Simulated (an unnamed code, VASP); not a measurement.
Ti in VASP and in the unnamed code

```
Ti
1.0
     3.09922    0.00000    0.00000
    -1.54961    2.68401    0.00000
     0.00000    0.00000    4.16014
Ti
2
Direct
  0.33333 0.66667 0.25000
  0.66667 0.33333 0.75000
```

Alike in both runs: task single point; functional r2SCAN; k mesh 24 × 24 × 14; occupations gaussian, width 0.15 eV; no spin polarisation.

|  | VASP | unnamed code |
| --- | --- | --- |
| version | VASP 6.6.1 | unnamed code |
| potentials or method | VASP PAW PBE potentials, release 64 (Ti_sv) | scalar-relativistic, plane waves, PAW |
| plane-wave cutoff (eV) | 520 | 500 |
| valence electrons in the cell | 24 | 24 |

|  | VASP | unnamed code | unnamed code less VASP |
| --- | --- | --- | --- |
| gap on the k mesh at the Fermi level (eV) | none | none | - |
| pressure (GPa) | 0.9 | 0.5 | -0.38 |
| traceless stress, the component that is largest in VASP (GPa) | 10.21 | 10.16 | -0.056 |

VASP's potentials were made for PBE, not for r2SCAN. A gap of «none» marks a metal or a gap that the smearing closes.

Cost of the runs:

|  | VASP | unnamed code |
| --- | --- | --- |
| wall time | not given | 43 s |
| run on | 1 core | 1 thread |
| processor | AMD EPYC 7571 | Intel Xeon at 2.5 GHz (Skylake/Cascade Lake) |
| launch command | `mpirun -np 1 vasp_std > vasp.out` | `dft run input.yaml --threads 1 --pin off --max-ram 2560MiB --backend cpu --events-out ev --progress --plain --runs-dir out` |

Each time is that of a single run on a host shared with other jobs, which can slow it. A time includes anything else that the run computed. The unnamed code was a development build. These times show the scale of the cost.
